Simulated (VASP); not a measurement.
Set up this calculation in VASP 6.6.1, as the native input.

* Task: single point
* Functional: PBE
* Potentials or basis: VASP PAW PBE potentials, release 64 (Hf_pv, Pd, Se, Br, O)
* Cutoff: 520 eV
* k mesh: 11 × 11 × 3
* Occupations: fermi-dirac, width 0.05 eV
* Spin: no spin polarisation
* Dipole correction: no
* Further INCAR settings: ALGO = Normal; EDIFF = 1e-06; NBANDS = 53

The structure of Hf2Pd2Se2Br2O3 lies in POSCAR:

```
Hf2Pd2Se2Br2O3
1.0
    7.5866600000     -1.7097100000     -1.1757600000
    7.5866600000      1.7097100000     -1.1757600000
   -2.0244600000      0.0000000000     13.0515500000
Hf Pd Se Br O
2 2 2 2 3
Direct
    0.9451400000      0.9451400000      0.0614400000
    0.6062800000      0.6062800000      0.2830900000
    0.1792000000      0.1792000000      0.5096400000
    0.3228600000      0.3228600000      0.7430700000
    0.9223200000      0.9223200000      0.8456600000
    0.7899100000      0.7899100000      0.5880000000
    0.5864500000      0.5864500000      0.0452000000
    0.2460400000      0.2460400000      0.2865100000
    0.5970100000      0.5970100000      0.4212700000
    0.3855400000      0.3855400000      0.0730200000
    0.0309400000      0.0309400000      0.2216900000
```

These files were run (other wordings do the same):

INCAR

```
SYSTEM = Hf2Pd2Se2Br2O3
PREC = Accurate
ENCUT = 520
EDIFF = 1E-6
ISMEAR = -1
SIGMA = 0.05
LREAL = .FALSE.
LASPH = .TRUE.
NELM = 100
ALGO = Normal
ISIF = 2
LWAVE = .FALSE.
LCHARG = .FALSE.
GGA = PE
NBANDS = 53
KPAR = 4
```

KPOINTS

```
Automatic mesh
0
G
  11 11 3
  0 0 0
```

Potentials or basis: VASP PAW PBE potentials, release 64 (Hf_pv, Pd, Se, Br, O).

Launch:

```console
$ cat potpaw_PBE.64/Hf_pv/POTCAR potpaw_PBE.64/Pd/POTCAR potpaw_PBE.64/Se/POTCAR potpaw_PBE.64/Br/POTCAR potpaw_PBE.64/O/POTCAR > POTCAR
$ mpirun -np 4 vasp_std > vasp.out
```

Results of the run:

```
Pressure               : -0.4 GPa
Largest force          : 0.144 eV/Å
Band gap on the k mesh : 0.63 eV
```

Caveat: spin-orbit coupling is left out, which moves the levels of the heavy elements.

It took 31 min on 4 MPI ranks on Intel(R) Xeon(R) Platinum 8488C (Sapphire Rapids), on a shared host, peak memory 2 GiB a rank.
